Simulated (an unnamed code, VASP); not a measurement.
Two plane-wave programs on WSe2

```
CELL_PARAMETERS angstrom
3.27902 0.00000 0.00000
-1.63951 2.83972 0.00000
0.00000 0.00000 12.78790
ATOMIC_POSITIONS crystal
W 0.22506 0.96247 0.25000
W 0.66667 0.33333 0.75000
Se 0.33333 0.66667 0.61829
Se 0.66667 0.33333 0.11829
Se 0.33333 0.66667 0.88171
Se 0.66667 0.33333 0.38171
```

Alike in both runs: task single point; functional PBE; dispersion D3(BJ); k mesh 9 × 9 × 2; occupations gaussian, width 0.05 eV; no spin polarisation.

|  | VASP | unnamed code |
| --- | --- | --- |
| version | VASP 6.6.1 | unnamed code |
| potentials or method | VASP PAW PBE potentials, release 64 (W_sv, Se) | scalar-relativistic, plane waves, PAW |
| plane-wave cutoff (eV) | 520 | 420 |
| valence electrons in the cell | 52 | 92 |

The unnamed code gave:

| Item | Value |
| --- | --- |
| gap on the k mesh at the Fermi level (eV) | none |
| pressure (GPa) | 12.5 |
| traceless stress, the component that is largest in VASP (GPa) | 10.70 |
| rms of the force components (eV/Å) | 2.556 |

**Question.** What did VASP give for the same quantities?

**Answer.** gap on the k mesh at the Fermi level (eV): none; pressure (GPa): 12.8; traceless stress, the component that is largest in VASP (GPa): 10.81; rms of the force components (eV/Å): 2.575.

Atom by atom the forces differ by 0.026 eV/Å (rms over components). A gap of «none» marks a metal or a gap that the smearing closes. VASP's potentials hold 52 valence electrons a cell and the unnamed code's 92, so a difference there can come from the potentials and not from the codes.

Neither program's run includes spin-orbit coupling.

How long it took:

|  | VASP | unnamed code |
| --- | --- | --- |
| wall time | not given | 66 s |
| run on | 1 core | 2 threads |
| processor | Intel Xeon 6975P-C (Granite Rapids) | Arm Neoverse N1 |
| launch command | `mpirun -np 1 vasp_std > vasp.out` | `dft run input.yaml --threads 2 --pin off --max-ram 4096MiB --backend cpu --events-out ev --progress --plain --runs-dir out` |

Each run was timed once on a shared host, so it is rough. A run may also have computed things that aren't shown. The unnamed code was a development build.
